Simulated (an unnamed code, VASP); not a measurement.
**MgIF in VASP and in the unnamed code**

```
CELL_PARAMETERS angstrom
3.71364 0.00000 0.00000
-1.85682 3.21611 0.00000
0.00000 0.00000 29.25550
ATOMIC_POSITIONS crystal
Mg 0.00000 0.00000 0.31949
F 0.33333 0.66667 0.34609
I 0.66667 0.33333 0.25732
```

Alike in both runs: task single point; functional r2SCAN; k mesh 12 × 12 × 1; no spin polarisation.

|  | VASP | unnamed code |
| --- | --- | --- |
| version | VASP 6.6.1 | unnamed code |
| potentials or method | VASP PAW PBE potentials, release 64 (Mg, F, I) | plane waves, PAW |
| plane-wave cutoff (eV) | 520 | 500 |
| occupations | gaussian, width 0.01 eV | fixed |
| valence electrons in the cell | 16 | 34 |

|  | VASP | unnamed code | unnamed code less VASP |
| --- | --- | --- | --- |
| gap on the k mesh at the Fermi level (eV) | 1.97 | 2.00 | +0.031 |
| rms of the force components (eV/Å) | 0.012 | 0.000 | -0.0114 |

VASP's potentials were made for PBE, not for r2SCAN. Atom by atom the forces differ by 0.011 eV/Å (rms over components). VASP's potentials hold 16 valence electrons a cell and the unnamed code's 34, so a difference there can come from the potentials and not from the codes.

Neither program's run includes spin-orbit coupling.

Run times:

- unnamed code: 6.9 s of wall time on 2 threads of an AMD EPYC 9R45 (Zen 5), started by `dft run input.yaml --threads 2 --pin off --max-ram 2764MiB --backend cpu --events-out ev --progress --plain --runs-dir out`.

Each run was timed once on a shared host, so it is rough. A time includes anything else that the run computed. The unnamed code was a development build.
